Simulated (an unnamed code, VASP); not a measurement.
## One calculation of MnNi3, two programs

```
Mn Ni
1.0
     3.66368    0.00000    0.00000
     0.00000    3.66368    0.00000
     0.00000    0.00000    3.66368
Mn Ni
1 3
Direct
  0.00000 0.00000 0.00000
  0.00000 0.50000 0.50000
  0.50000 0.00000 0.50000
  0.50000 0.50000 0.00000
```

Alike in both runs: task single point; functional r2SCAN; k mesh 12 × 12 × 12; occupations gaussian, width 0.1 eV; collinear spin.

```csv
,VASP,unnamed code
version,VASP 6.6.1,unnamed code
potentials or method,"VASP PAW PBE potentials, release 64 (Mn_pv, Ni)","scalar-relativistic, plane waves, PAW"
plane-wave cutoff (eV),520,500
valence electrons in the cell,43,69
```

|  | VASP | unnamed code | unnamed code less VASP |
| --- | --- | --- | --- |
| gap on the k mesh at the Fermi level (eV) | none | none | - |
| pressure (GPa) | -14.0 | -14.4 | -0.40 |
| net moment per atom (μB) | 1.43 | 1.44 | +0.007 |
| size of the moment on the site where the two differ most (μB) | 0.69 | 0.76 | +0.069 |

VASP's potentials were made for PBE, not for r2SCAN. Site moments also hang on the region over which each program counts them. A gap of «none» marks a metal or a gap that the smearing closes. VASP's potentials hold 43 valence electrons a cell and the unnamed code's 69, so a difference there can come from the potentials and not from the codes. The unnamed code's warnings: stability check not made.

Cost of the runs:

- unnamed code: 130 s of wall time on 1 thread of an Arm Neoverse V1, started by `dft run input.yaml --threads 1 --pin off --max-ram 2560MiB --backend cpu --events-out ev --progress --plain --runs-dir out`.

Each time is that of a single run on a shared host, so it is rough. A run may also have computed things that aren't shown. The unnamed code was a development build. These times show the scale of the cost.
